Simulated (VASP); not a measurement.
# CsH6 (P6/mmm) in VASP: single point with PBE

Aim: the single point of CsH6 with PBE.

Everything below comes from runs of VASP 6.6.1. Logs are shortened: lines on timing, memory, paths and dates and some standing lists are left out, and cuts for length are marked.

**1. The cell of the first run**

It takes space group P6/mmm (No. 191, hexagonal). The conventional cell has a = 5.589 Å, b = 5.589 Å, c = 6.640 Å, α = 90.00°, β = 90.00°, γ = 120.00°. Within 5.3 Å of Cs (site symmetry 6/mmm) lie 24 H at 4.06 to 4.64 Å. H (site symmetry 2mm) has 1 H at 0.76 Å within 1.0 Å.

**2. Single point, PBE**

Input file INCAR:

```
  PREC = Accurate
  ENCUT = 520
  EDIFF = 1E-7
  ISMEAR = 0
  SIGMA = 0.1
  LREAL = False
  LASPH = True
  NELM = 100
  ALGO = Fast
  ISIF = 2
  LWAVE = False
  LCHARG = True
  GGA = PE
  LELF = True
  LVHAR = True
  NBANDS = 16
```

Input file KPOINTS:

```
regular mesh
0
Gamma
  6 6 4
```

Input file POSCAR:

```
CsH6
1.0
    5.5889860429      0.0000000000      0.0000000000
   -2.7944930214      4.8402038945      0.0000000000
    0.0000000000      0.0000000000      6.6401121510
Cs H
1 6
Direct
    0.0000000000      0.0000000000      0.5000000000
    0.5000000000      0.5000000000      0.0572598635
    0.0000000000      0.5000000000      0.0572598635
    0.5000000000      1.0000000000      0.0572598635
    0.0000000000      0.5000000000      0.9427401365
    0.5000000000      1.0000000000      0.9427401365
    0.5000000000      0.5000000000      0.9427401365
```

Potentials or basis: VASP PAW PBE potentials, release 64 (Cs_sv, H).

Run with:

```bash
$ cat potpaw_PBE.64/Cs_sv/POTCAR potpaw_PBE.64/H/POTCAR > POTCAR
$ mpirun -np 1 vasp_std > vasp.out
```

OUTCAR:

```text
PREC = Accurate
   ENCUT = 520
   EDIFF = 1E-7
   ISMEAR = 0
   LREAL = False
   LASPH = True
   NELM = 100
   ISIF = 2
   GGA = PE

 ion  position               nearest neighbor table
   1  0.000  0.000  0.500-
   2  0.500  0.500  0.057-   7 0.76
   3  0.000  0.500  0.057-   5 0.76
   4  0.500  0.000  0.057-   6 0.76
   5  0.000  0.500  0.943-   3 0.76
   6  0.500  0.000  0.943-   4 0.76
   7  0.500  0.500  0.943-   2 0.76

  LATTYP: Found a hexagonal cell.
 ALAT       =     5.5889860429
 C/A-ratio  =     1.1880709846

  Lattice vectors:

 A1 = (   5.5889860429,   0.0000000000,   0.0000000000)
 A2 = (  -2.7944930214,   4.8402038945,   0.0000000000)
 A3 = (   0.0000000000,   0.0000000000,   6.6401121510)

Analysis of symmetry for initial positions (statically):
=====================================================================
 Subroutine PRICEL returns:
 Original cell was already a primitive cell.

 Routine SETGRP: Setting up the symmetry group for a
 hexagonal supercell.

 Subroutine GETGRP returns: Found 24 space group operations
 (whereof 24 operations were pure point group operations)
 out of a pool of 24 trial point group operations.

The static configuration has the point symmetry D_6h.

Analysis of symmetry for dynamics (positions and initial velocities):
=====================================================================
 Subroutine PRICEL returns:
 Original cell was already a primitive cell.

 Routine SETGRP: Setting up the symmetry group for a
 hexagonal supercell.

 Subroutine GETGRP returns: Found 24 space group operations
 (whereof 24 operations were pure point group operations)
 out of a pool of 24 trial point group operations.

The dynamic configuration has the point symmetry D_6h.

 Subroutine INISYM returns: Found 24 space group operations
 (whereof 24 operations are pure point group operations),
 and found     1 'primitive' translations

----------------------------------------------------------------------------------------

                                     Primitive cell

  volume of cell :     179.6272

  direct lattice vectors                    reciprocal lattice vectors
     5.588986043  0.000000000  0.000000000     0.178923331  0.103301433  0.000000000
    -2.794493021  4.840203895  0.000000000     0.000000000  0.206602867  0.000000000
     0.000000000  0.000000000  6.640112151     0.000000000  0.000000000  0.150599866

  length of vectors
     5.588986043  5.588986043  6.640112151     0.206602867  0.206602867  0.150599866

  position of ions in fractional coordinates (direct lattice)
     0.000000000  0.000000000  0.500000000
     0.500000000  0.500000000  0.057259864
     1.000000000  0.500000000  0.057259864
     0.500000000  0.000000000  0.057259864
     1.000000000  0.500000000  0.942740136
     0.500000000  0.000000000  0.942740136
     0.500000000  0.500000000  0.942740136

  ion indices of the primitive-cell ions
   primitive index   ion index
                 1           1
                 2           2
                 3           3
                 4           4
                 5           5
                 6           6
                 7           7

----------------------------------------------------------------------------------------

 KPOINTS: regular mesh

Automatic generation of k-mesh.
 Grid dimensions read from file:
 generate k-points for:    6    6    4

 Generating k-lattice:

  Cartesian coordinates                     Fractional coordinates (reciprocal lattice)
     0.029820555  0.017216906  0.000000000     0.166666667  0.000000000  0.000000000
     0.000000000  0.034433811  0.000000000     0.000000000  0.166666667  0.000000000
     0.000000000  0.000000000  0.037649966     0.000000000  0.000000000  0.250000000

  Length of vectors
     0.034433811  0.034433811  0.037649966

  Shift w.r.t. Gamma in fractional coordinates (k-lattice)
     0.000000000  0.000000000  0.000000000

 Subroutine IBZKPT returns following result:
 ===========================================

 Found     21 irreducible k-points:

 Following reciprocal coordinates:
            Coordinates               Weight
  0.000000  0.000000  0.000000      1.000000
  0.166667 -0.000000  0.000000      6.000000
  0.333333  0.000000  0.000000      6.000000
  0.500000  0.000000  0.000000      3.000000
  0.166667  0.166667  0.000000      6.000000
  0.333333  0.166667  0.000000     12.000000
[... 13 lines left out ...]
  0.333333  0.166667  0.500000     12.000000
  0.333333  0.333333  0.500000      2.000000
   k-points           NKPTS =     21   k-points in BZ     NKDIM =     21   number of bands    NBANDS=     16
   number of dos      NEDOS =    301   number of ions     NIONS =      7
   total plane-waves  NPLWV =  88200
   dimension x,y,z NGX =    42 NGY =   42 NGZ =   50
   dimension x,y,z NGXF=    84 NGYF=   84 NGZF=  100
   ions per type =               1   6
   NGX,Y,Z   is equivalent  to a cutoff of  12.49, 12.49, 12.52 a.u.
   NGXF,Y,Z  is equivalent  to a cutoff of  24.99, 24.99, 25.04 a.u.
 SYSTEM =  unknown system
   PREC   = accura    normal or accurate (medium, high low for compatibility)
   ISTART =      0    job   : 0-new  1-cont  2-samecut
   ICHARG =      2    charge: 1-file 2-atom 10-const
   ISPIN  =      1    spin polarized calculation?
   LNONCOLLINEAR =      F non collinear calculations
   LSORBIT =      F    spin-orbit coupling
   LASPH  =      T    aspherical Exc in radial PAW
   ENCUT  =  520.0 eV  38.22 Ry    6.18 a.u.  10.39 10.39 12.35*2*pi/ulx,y,z
   NELM   =    100;   NELMIN=  2; NELMDL= -5     # of ELM steps
   EDIFF  = 0.1E-06   stopping-criterion for ELM
   LREAL  =      F    real-space projection
   EDIFFG = 0.1E-05   stopping-criterion for IOM
   NSW    =      0    number of steps for IOM
   IBRION =     -1    ionic relax: 0-MD 1-quasi-New 2-CG
   NFREE  =      0    steps in history (QN), initial steepest desc. (CG)
   ISIF   =      2    stress and relaxation
   ISYM   =      2    0-nonsym 1-usesym 2-fastsym
   POTIM  = 0.5000    time-step for ionic-motion
   TEBEG  =    0.0;   TEEND  =   0.0 temperature during run
   PSTRESS=    0.0 pullay stress
   NELECT =      15.0000    total number of electrons
   NUPDOWN=      -1.0000    fix difference up-down
   EMIN   =  10.00;   EMAX   =-10.00  energy-range for DOS
   EFERMI =   0.00;   METHOD = LEGACY
   ISMEAR =     0;   SIGMA  =   0.10  broadening in eV -4-tet -1-fermi 0-gaus
   EFERMI_NEDOS =   21; number of points for ismear=-14 and -15
   IALGO  =     68    algorithm
   IMIX   =      4    mixing-type and parameters
     AMIX     =   0.40;   BMIX     =  1.00
     AMIX_MAG =   1.60;   BMIX_MAG =  1.00
  volume/ion in A,a.u.               =      25.66       173.17
  Fermi-wavevector in a.u.,A,eV,Ry     =   0.715563  1.352218  6.966597  0.512030
  Thomas-Fermi vector in A             =   1.803756
   LORBIT       =      0    0 simple, 1 ext, 2 COOP (PROOUT), +10 PAW based schemes
   GGA     = PE    functional components
   LHFCALC =     F    Hartree Fock is set to
   AEXX    =    0.0000 exact exchange contribution
   IVDW    =     0    specifies the selected vdW correction
   LEPSILON=     F    determine dielectric tensor
   LRPA    =     F    only Hartree local field effects (RPA)
 non-spin polarized calculation
 RMM-DIIS sequential band-by-band and
 Gauss-broadening in eV      SIGMA  =   0.10
  energy-cutoff  :      520.00
  volume of cell :      179.63
 maximum number of plane-waves:      4861
 NGX is ok and might be reduce to    42

 number of electron      15.0000002 magnetization

 Free energy of the ion-electron system (eV)
  ---------------------------------------------------
  ext. energy  EPLUGINS =         0.00000000
  ---------------------------------------------------
  free energy    TOTEN  =       -21.04539392 eV

  energy without entropy =      -21.03906312  energy(sigma->0) =      -21.04222852

 E-fermi :   0.2620     XC(G=0):  -5.4075

 val. band max:        0.2456236991   @ k =   0.3333   0.1667   0.5000
 cond. band min:       0.3576196627   @ k =   0.1667   0.1667   0.0000
 fundamental gap:      0.1119959636
 Fermi energy:         0.2620396513

 k-point     1 :       0.0000    0.0000    0.0000
  band No.  band energies     occupation
      1     -23.9701      2.00000
      2     -10.8125      2.00000
      3     -10.7068      2.00000
      4     -10.7068      2.00000
      5      -8.9016      2.00000
      6      -7.3348      2.00000
[... 8 lines left out ...]
     15       4.4969      0.00000
     16       4.7972      0.00000

 k-point     2 :       0.1667   -0.0000    0.0000
  band No.  band energies     occupation
      1     -23.9694      2.00000
      2     -10.8097      2.00000
      3     -10.7294      2.00000
      4     -10.7120      2.00000
      5      -8.8182      2.00000
      6      -7.4481      2.00000
[... 8 lines left out ...]
     15       4.1610      0.00000
     16       4.6397      0.00000

 k-point     3 :       0.3333    0.0000    0.0000
  band No.  band energies     occupation
      1     -23.9680      2.00000
      2     -10.8040      2.00000
      3     -10.7733      2.00000
      4     -10.7225      2.00000
      5      -8.5962      2.00000
      6      -7.7284      2.00000
[... 8 lines left out ...]
     15       4.9322      0.00000
     16       5.0015      0.00000
[... 305 lines left out ...]
 k-point    20 :       0.3333    0.1667    0.5000
  band No.  band energies     occupation
      1     -23.9672      2.00000
      2     -10.8128      2.00000
      3     -10.7767      2.00000
      4     -10.7363      2.00000
      5      -8.4229      2.00000
      6      -7.9262      2.00000
[... 8 lines left out ...]
     15       4.3730      0.00000
     16       4.8623      0.00000

 k-point    21 :       0.3333    0.3333    0.5000
  band No.  band energies     occupation
      1     -23.9669      2.00000
      2     -10.8096      2.00000
      3     -10.7628      2.00000
      4     -10.7628      2.00000
      5      -8.1831      2.00000
      6      -8.1831      2.00000
[... 8 lines left out ...]
     15       4.0938      0.00000
     16       4.0938      0.00000

------------------------ aborting loop because EDIFF is reached ----------------------------------------

  FORCE on cell =-STRESS in cart. coord.  units (eV):
  Direction    XX          YY          ZZ          XY          YZ          ZX
  --------------------------------------------------------------------------------------
  -------------------------------------------------------------------------------------
  Total       -0.0798527     -0.0798527     -0.1111937     -0.0000000     -0.0000000      0.0000000
  in kB       -0.7122433     -0.7122433     -0.9917880     -0.0000000     -0.0000000      0.0000000
  external PRESSURE =      -0.8054248 kB  Pullay stress =       0.0000000 kB

 VOLUME and BASIS-vectors are now :
 -----------------------------------------------------------------------------
  energy-cutoff  :      520.00
  volume of cell :      179.63
      direct lattice vectors                 reciprocal lattice vectors
     5.588986043  0.000000000  0.000000000     0.178923331  0.103301433  0.000000000
    -2.794493021  4.840203895  0.000000000     0.000000000  0.206602867  0.000000000
     0.000000000  0.000000000  6.640112151     0.000000000  0.000000000  0.150599866

 POSITION                                       TOTAL-FORCE (eV/Angst)
 -----------------------------------------------------------------------------------
      0.00000      0.00000      3.32006        -0.000000     -0.000000     -0.000000
      1.39725      2.42010      0.38021        -0.000000     -0.000000      0.000121
     -1.39725      2.42010      0.38021         0.000000     -0.000000      0.000121
      2.79449      0.00000      0.38021         0.000000     -0.000000      0.000121
     -1.39725      2.42010      6.25990        -0.000000      0.000000     -0.000121
      2.79449      0.00000      6.25990        -0.000000      0.000000     -0.000121
      1.39725      2.42010      6.25990         0.000000      0.000000     -0.000121
 -----------------------------------------------------------------------------------
    total drift:                                0.000000      0.000000      0.000000

  FREE ENERGIE OF THE ION-ELECTRON SYSTEM (eV)
  ---------------------------------------------------
  free  energy   TOTEN  =       -21.0453939208 eV

  energy  without entropy=      -21.0390631247  energy(sigma->0) =      -21.04222852
```

Run time: 2.6 min. Hardware: 1 thread of Oxide Virtual Turin-like, shared host; peak memory 0.27 GiB.

Results:

```
Free energy            : -21.0454 eV
Pressure               : -0.1 GPa
Band gap on the k mesh : zero (an odd number of electrons rules out a gap without spin polarisation)
```

Levels at points of the mesh, in eV from the Fermi level:
```tsv
k point	band 5	band 6	band 7	band 8	band 9	band 10	band 11	band 12
(0.00, 0.00, 0.00)	-9.16	-7.60	-7.60	-0.58	0.50	2.17	2.37	2.37
(0.50, 0.00, 0.00)	-8.67	-8.21	-7.62	0.59	0.60	1.33	1.50	2.26
(0.00, 0.00, 0.50)	-9.11	-7.59	-7.59	-1.42	2.00	2.00	2.18	2.62
(0.50, 0.00, 0.50)	-8.68	-8.19	-7.62	0.10	0.39	2.12	2.43	2.60
```

Caveat: spin-orbit coupling is left out, which moves the levels of the heavy elements; an odd number of electrons without spin polarisation forces a metal; a magnetic or distorted state may lie lower.

The gap in the log of VASP goes by the Fermi energy; the results here count the filled bands.